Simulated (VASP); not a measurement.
# Mg6ZrN (P6/mmm) in VASP: single point with PBE

Aim: the single point of Mg6ZrN with PBE.

All numbers are computed with VASP 6.6.1; they aren't measurements. Logs are shortened: lines on timing, memory, paths and dates and some standing lists are left out, and cuts for length are marked.

### Step 1. The cell of the first run

The structure is hexagonal, space group P6/mmm (No. 191). Conventional cell: a = 5.922 Å, b = 5.922 Å, c = 5.294 Å, α = 90.00°, β = 90.00°, γ = 120.00°. Within 3.5 Å of Mg (site symmetry 2mm) lie 6 Mg at 2.64 to 2.96 Å and 2 Zr at 3.24 Å and 2 N at 3.24 Å. Zr (site symmetry 6/mmm) has 2 N at 2.65 Å and 12 Mg at 3.24 Å within 3.5 Å. Within 3.5 Å of N (site symmetry 6/mmm) lie 2 Zr at 2.65 Å and 12 Mg at 3.24 Å.

The cell was generated, and may not be a known phase.

### Step 2. Single point, PBE

INCAR reads:

```
SYSTEM = Mg6ZrN
PREC = Accurate
ENCUT = 600
EDIFF = 1E-6
ISMEAR = 0
SIGMA = 0.2
LREAL = .FALSE.
LASPH = .TRUE.
NELM = 120
ALGO = Normal
ISIF = 2
LWAVE = .FALSE.
LCHARG = .FALSE.
GGA = PE
NBANDS = 24
GGA_COMPAT = .FALSE.
```

KPOINTS reads:

```
regular mesh
0
G
  3 3 4
  0 0 0
```

POSCAR reads:

```
Mg6ZrN
1.0
    5.9220976484      0.0000000000      0.0000000000
   -2.9610488242      5.1286870072      0.0000000000
    0.0000000000      0.0000000000      5.2937373987
Mg Zr N
6 1 1
Direct
    0.8333354093      0.1666645907      0.2506228187
    0.8333354093      0.6666708286      0.2506228187
    0.3333291714      0.1666645907      0.2506228187
    0.8333354093      0.1666645907      0.7493771813
    0.8333354093      0.6666708286      0.7493771813
    0.3333291714      0.1666645907      0.7493771813
    0.3333333300      0.6666666700      0.5000000000
    0.3333333300      0.6666666700      0.0000000000
```

Potentials or basis: VASP PAW PBE potentials, release 64 (Mg, Zr_sv, N).

Run with:

```sh
$ cat potpaw_PBE.64/Mg/POTCAR potpaw_PBE.64/Zr_sv/POTCAR potpaw_PBE.64/N/POTCAR > POTCAR
$ mpirun -np 1 vasp_std > vasp.out
```

OUTCAR:

```text
SYSTEM = Mg6ZrN
   PREC = Accurate
   ENCUT = 600
   EDIFF = 1E-6
   ISMEAR = 0
   LREAL = .FALSE.
   LASPH = .TRUE.
   NELM = 120
   ISIF = 2
   GGA = PE

 ion  position               nearest neighbor table
   1  0.833  0.167  0.251-   4 2.64   4 2.65   2 2.96   3 2.96   2 2.96   3 2.96   7 3.24   7 3.24

   2  0.833  0.667  0.251-   5 2.64   5 2.65   1 2.96   3 2.96   1 2.96   3 2.96   7 3.24   7 3.24

   3  0.333  0.167  0.251-   6 2.64   6 2.65   2 2.96   1 2.96   2 2.96   1 2.96   7 3.24   7 3.24

   4  0.833  0.167  0.749-   1 2.64   1 2.65   5 2.96   6 2.96   5 2.96   6 2.96   7 3.24   7 3.24

   5  0.833  0.667  0.749-   2 2.64   2 2.65   4 2.96   6 2.96   4 2.96   6 2.96   7 3.24   7 3.24

   6  0.333  0.167  0.749-   3 2.64   3 2.65   5 2.96   4 2.96   5 2.96   4 2.96   7 3.24   7 3.24

   7  0.333  0.667  0.500-   8 2.65   8 2.65   3 3.24   6 3.24   1 3.24   4 3.24   4 3.24   1 3.24
                             3 3.24   6 3.24   2 3.24   5 3.24   5 3.24   2 3.24
   8  0.333  0.667  0.000-   7 2.65   7 2.65

  LATTYP: Found a hexagonal cell.
 ALAT       =     5.9220976484
 C/A-ratio  =     0.8938956621

  Lattice vectors:

 A1 = (   5.9220976484,   0.0000000000,   0.0000000000)
 A2 = (  -2.9610488242,   5.1286870072,   0.0000000000)
 A3 = (   0.0000000000,   0.0000000000,   5.2937373987)

Analysis of symmetry for initial positions (statically):
=====================================================================
 Subroutine PRICEL returns:
 Original cell was already a primitive cell.

 Routine SETGRP: Setting up the symmetry group for a
 hexagonal supercell.

 Subroutine GETGRP returns: Found 24 space group operations
 (whereof 12 operations were pure point group operations)
 out of a pool of 24 trial point group operations.

The static configuration has the point symmetry D_3h.
 The point group associated with its full space group is D_6h.

Analysis of symmetry for dynamics (positions and initial velocities):
=====================================================================
 Subroutine PRICEL returns:
 Original cell was already a primitive cell.

 Routine SETGRP: Setting up the symmetry group for a
 hexagonal supercell.

 Subroutine GETGRP returns: Found 24 space group operations
 (whereof 12 operations were pure point group operations)
 out of a pool of 24 trial point group operations.

The dynamic configuration has the point symmetry D_3h.
 The point group associated with its full space group is D_6h.

 Subroutine INISYM returns: Found 24 space group operations
 (whereof 12 operations are pure point group operations),
 and found     1 'primitive' translations

----------------------------------------------------------------------------------------

                                     Primitive cell

  volume of cell :     160.7845

  direct lattice vectors                    reciprocal lattice vectors
     5.922097648  0.000000000  0.000000000     0.168859087  0.097490839  0.000000000
    -2.961048824  5.128687007  0.000000000     0.000000000  0.194981678  0.000000000
     0.000000000  0.000000000  5.293737399     0.000000000  0.000000000  0.188902457

  length of vectors
     5.922097648  5.922097648  5.293737399     0.194981678  0.194981678  0.188902457

  position of ions in fractional coordinates (direct lattice)
     0.833335409  0.166664591  0.250622819
     0.833335409  0.666670829  0.250622819
     0.333329171  0.166664591  0.250622819
     0.833335409  0.166664591  0.749377181
     0.833335409  0.666670829  0.749377181
     0.333329171  0.166664591  0.749377181
     0.333333330  0.666666670  0.500000000
     0.333333330  0.666666670  0.000000000

  ion indices of the primitive-cell ions
   primitive index   ion index
                 1           1
                 2           2
                 3           3
                 4           4
                 5           5
                 6           6
                 7           7
                 8           8

----------------------------------------------------------------------------------------

 KPOINTS: regular mesh

Automatic generation of k-mesh.
 Grid dimensions read from file:
 generate k-points for:    3    3    4

 Generating k-lattice:

  Cartesian coordinates                     Fractional coordinates (reciprocal lattice)
     0.056286362  0.032496946  0.000000000     0.333333333 -0.000000000  0.000000000
     0.000000000  0.064993893  0.000000000     0.000000000  0.333333333  0.000000000
     0.000000000  0.000000000  0.047225614     0.000000000  0.000000000  0.250000000

  Length of vectors
     0.064993893  0.064993893  0.047225614

  Shift w.r.t. Gamma in fractional coordinates (k-lattice)
     0.000000000  0.000000000  0.000000000

 Subroutine IBZKPT returns following result:
 ===========================================

 Found      9 irreducible k-points:

 Following reciprocal coordinates:
            Coordinates               Weight
  0.000000  0.000000  0.000000      1.000000
  0.333333  0.000000  0.000000      6.000000
  0.333333  0.333333  0.000000      2.000000
  0.000000  0.000000  0.250000      2.000000
  0.333333  0.000000  0.250000     12.000000
  0.333333  0.333333  0.250000      4.000000
  0.000000  0.000000  0.500000      1.000000
  0.333333  0.000000  0.500000      6.000000
  0.333333  0.333333  0.500000      2.000000
   k-points           NKPTS =      9   k-points in BZ     NKDIM =      9   number of bands    NBANDS=     24
   number of dos      NEDOS =    301   number of ions     NIONS =      8
   total plane-waves  NPLWV =  96768
   dimension x,y,z NGX =    48 NGY =   48 NGZ =   42
   dimension x,y,z NGXF=    96 NGYF=   96 NGZF=   84
   ions per type =               6   1   1
   NGX,Y,Z   is equivalent  to a cutoff of  13.47, 13.47, 13.19 a.u.
   NGXF,Y,Z  is equivalent  to a cutoff of  26.95, 26.95, 26.38 a.u.
 SYSTEM =  Mg6ZrN
   PREC   = accura    normal or accurate (medium, high low for compatibility)
   ISTART =      0    job   : 0-new  1-cont  2-samecut
   ICHARG =      2    charge: 1-file 2-atom 10-const
   ISPIN  =      1    spin polarized calculation?
   LNONCOLLINEAR =      F non collinear calculations
   LSORBIT =      F    spin-orbit coupling
   LASPH  =      T    aspherical Exc in radial PAW
   ENCUT  =  600.0 eV  44.10 Ry    6.64 a.u.  11.83 11.83 10.57*2*pi/ulx,y,z
   NELM   =    120;   NELMIN=  2; NELMDL= -5     # of ELM steps
   EDIFF  = 0.1E-05   stopping-criterion for ELM
   LREAL  =      F    real-space projection
   EDIFFG = 0.1E-04   stopping-criterion for IOM
   NSW    =      0    number of steps for IOM
   IBRION =     -1    ionic relax: 0-MD 1-quasi-New 2-CG
   NFREE  =      0    steps in history (QN), initial steepest desc. (CG)
   ISIF   =      2    stress and relaxation
   ISYM   =      2    0-nonsym 1-usesym 2-fastsym
   POTIM  = 0.5000    time-step for ionic-motion
   TEBEG  =    0.0;   TEEND  =   0.0 temperature during run
   PSTRESS=    0.0 pullay stress
   NELECT =      29.0000    total number of electrons
   NUPDOWN=      -1.0000    fix difference up-down
   EMIN   =  10.00;   EMAX   =-10.00  energy-range for DOS
   EFERMI =   0.00;   METHOD = LEGACY
   ISMEAR =     0;   SIGMA  =   0.20  broadening in eV -4-tet -1-fermi 0-gaus
   EFERMI_NEDOS =   21; number of points for ismear=-14 and -15
   IALGO  =     38    algorithm
   IMIX   =      4    mixing-type and parameters
     AMIX     =   0.40;   BMIX     =  1.00
     AMIX_MAG =   1.60;   BMIX_MAG =  1.00
  volume/ion in A,a.u.               =      20.10       135.63
  Fermi-wavevector in a.u.,A,eV,Ry     =   0.924967  1.747934 11.640647  0.855563
  Thomas-Fermi vector in A             =   2.050770
   LORBIT       =      0    0 simple, 1 ext, 2 COOP (PROOUT), +10 PAW based schemes
   GGA     = PE    functional components
   LHFCALC =     F    Hartree Fock is set to
   AEXX    =    0.0000 exact exchange contribution
   IVDW    =     0    specifies the selected vdW correction
   LEPSILON=     F    determine dielectric tensor
   LRPA    =     F    only Hartree local field effects (RPA)
 non-spin polarized calculation
 Gauss-broadening in eV      SIGMA  =   0.20
  energy-cutoff  :      600.00
  volume of cell :      160.78
 maximum number of plane-waves:      5422
 NGX is ok and might be reduce to    48

 number of electron      29.0000001 magnetization

 Free energy of the ion-electron system (eV)
  ---------------------------------------------------
  ext. energy  EPLUGINS =         0.00000000
  ---------------------------------------------------
  free energy    TOTEN  =       -21.78499880 eV

  energy without entropy =      -21.63039521  energy(sigma->0) =      -21.70769700

 E-fermi :   3.7458     XC(G=0):  -9.1860

 val. band max:        3.7333760906   @ k =   0.3333   0.3333   0.2500
 cond. band min:       3.7727315822   @ k =   0.3333   0.0000   0.5000
 fundamental gap:      0.0393554916
 Fermi energy:         3.7458063687

 k-point     1 :       0.0000    0.0000    0.0000
  band No.  band energies     occupation
      1     -45.5604      2.00000
      2     -23.5857      2.00000
      3     -23.5311      2.00000
      4     -23.5311      2.00000
      5      -8.8127      2.00000
      6      -2.7378      2.00000
[... 16 lines left out ...]
     23       6.6465      0.00000
     24       6.7545      0.00000

 k-point     2 :       0.3333    0.0000    0.0000
  band No.  band energies     occupation
      1     -45.5604      2.00000
      2     -23.5856      2.00000
      3     -23.5318      2.00000
      4     -23.5313      2.00000
      5      -8.7943      2.00000
      6      -2.3264      2.00000
[... 16 lines left out ...]
     23       7.0588      0.00000
     24       7.8770      0.00000

 k-point     3 :       0.3333    0.3333    0.0000
  band No.  band energies     occupation
      1     -45.5604      2.00000
      2     -23.5856      2.00000
      3     -23.5318      2.00000
      4     -23.5318      2.00000
      5      -8.7852      2.00000
      6      -1.6255      2.00000
[... 16 lines left out ...]
     23       6.6559      0.00000
     24       6.9680      0.00000

 k-point     4 :       0.0000    0.0000    0.2500
  band No.  band energies     occupation
      1     -45.5604      2.00000
      2     -23.5885      2.00000
      3     -23.5310      2.00000
      4     -23.5310      2.00000
      5      -8.7285      2.00000
      6      -2.4892      2.00000
[... 16 lines left out ...]
     23       7.7113      0.00000
     24       7.7113      0.00000

 k-point     5 :       0.3333    0.0000    0.2500
  band No.  band energies     occupation
      1     -45.5604      2.00000
      2     -23.5884      2.00000
      3     -23.5317      2.00000
      4     -23.5312      2.00000
      5      -8.7118      2.00000
      6      -2.0462      2.00000
[... 16 lines left out ...]
     23       7.4865      0.00000
     24       7.7956      0.00000

 k-point     6 :       0.3333    0.3333    0.2500
  band No.  band energies     occupation
      1     -45.5604      2.00000
      2     -23.5883      2.00000
      3     -23.5317      2.00000
      4     -23.5317      2.00000
      5      -8.7035      2.00000
      6      -1.3348      2.00000
[... 16 lines left out ...]
     23       6.9803      0.00000
     24       7.5386      0.00000

 k-point     7 :       0.0000    0.0000    0.5000
  band No.  band energies     occupation
      1     -45.5604      2.00000
      2     -23.5913      2.00000
      3     -23.5309      2.00000
      4     -23.5309      2.00000
      5      -8.6407      2.00000
      6      -2.0675      2.00000
[... 16 lines left out ...]
     23       7.6336      0.00000
     24       7.9194      0.00000

 k-point     8 :       0.3333    0.0000    0.5000
  band No.  band energies     occupation
      1     -45.5604      2.00000
      2     -23.5911      2.00000
      3     -23.5316      2.00000
      4     -23.5311      2.00000
      5      -8.6258      2.00000
      6      -1.4060      2.00000
[... 16 lines left out ...]
     23       7.7978      0.00000
     24       7.9260      0.00000

 k-point     9 :       0.3333    0.3333    0.5000
  band No.  band energies     occupation
      1     -45.5604      2.00000
      2     -23.5911      2.00000
      3     -23.5316      2.00000
      4     -23.5316      2.00000
      5      -8.6184      2.00000
      6      -0.6346      2.00000
[... 16 lines left out ...]
     23       7.0314      0.00000
     24       7.8203      0.00000

------------------------ aborting loop because EDIFF is reached ----------------------------------------

  FORCE on cell =-STRESS in cart. coord.  units (eV):
  Direction    XX          YY          ZZ          XY          YZ          ZX
  --------------------------------------------------------------------------------------
  -------------------------------------------------------------------------------------
  Total        0.1190041      0.1190041      0.5432461      0.0000000      0.0000000      0.0000000
  in kB        1.1858459      1.1858459      5.4133118      0.0000000      0.0000000      0.0000000
  external PRESSURE =       2.5950012 kB  Pullay stress =       0.0000000 kB

 VOLUME and BASIS-vectors are now :
 -----------------------------------------------------------------------------
  energy-cutoff  :      600.00
  volume of cell :      160.78
      direct lattice vectors                 reciprocal lattice vectors
     5.922097648  0.000000000  0.000000000     0.168859087  0.097490839  0.000000000
    -2.961048824  5.128687007  0.000000000     0.000000000  0.194981678  0.000000000
     0.000000000  0.000000000  5.293737399     0.000000000  0.000000000  0.188902457

 POSITION                                       TOTAL-FORCE (eV/Angst)
 -----------------------------------------------------------------------------------
      4.44159      0.85477      1.32673         0.000000     -0.000000      0.016508
      2.96105      3.41915      1.32673        -0.000000     -0.000000      0.016508
      1.48051      0.85477      1.32673        -0.000000      0.000000      0.016508
      4.44159      0.85477      3.96701        -0.000000     -0.000000     -0.016508
      2.96105      3.41915      3.96701        -0.000000      0.000000     -0.016508
      1.48051      0.85477      3.96701         0.000000      0.000000     -0.016508
     -0.00000      3.41912      2.64687        -0.000000      0.000000     -0.000000
     -0.00000      3.41912      0.00000        -0.000000      0.000000     -0.000000
 -----------------------------------------------------------------------------------
    total drift:                                0.000040     -0.000023      0.000000

  FREE ENERGIE OF THE ION-ELECTRON SYSTEM (eV)
  ---------------------------------------------------
  free  energy   TOTEN  =       -21.7849988002 eV

  energy  without entropy=      -21.6303952080  energy(sigma->0) =      -21.70769700
```

It took 1.7 min on 1 thread of Intel Xeon 8481C, shared host; peak memory 0.32 GiB.

What came out:

- Free energy: -21.7850 eV
- Pressure: 0.3 GPa
- Largest force: 0.017 eV/Å
- Band gap on the k mesh: zero (an odd number of electrons rules out a gap without spin polarisation)

Forces in eV/Å, atoms in the order of the input:
```
Mg   0.000  0.000  0.017
Mg   0.000  0.000  0.017
Mg   0.000  0.000  0.017
Mg   0.000  0.000 -0.017
Mg   0.000  0.000 -0.017
Mg   0.000  0.000 -0.017
Zr   0.000  0.000  0.000
N    0.000  0.000  0.000
```

Stress tensor (GPa, compression positive):
```
0.12 0.00 0.00
0.00 0.12 0.00
0.00 0.00 0.54
```

Levels at points of the mesh, in eV from the Fermi level:
```csv
k point,band 12,band 13,band 14,band 15,band 16,band 17
"(0.00, 0.00, 0.00)",-2.10,-1.83,0.07,0.21,0.21,1.11
"(0.00, 0.00, 0.50)",-1.51,-0.90,-0.86,0.09,0.09,0.27
```

Caveat: the k points lie up to 0.41 Å⁻¹ apart, too coarse for converged energies and pressures of a metal.

The gap in the log of VASP goes by the Fermi energy; the results here count the filled bands.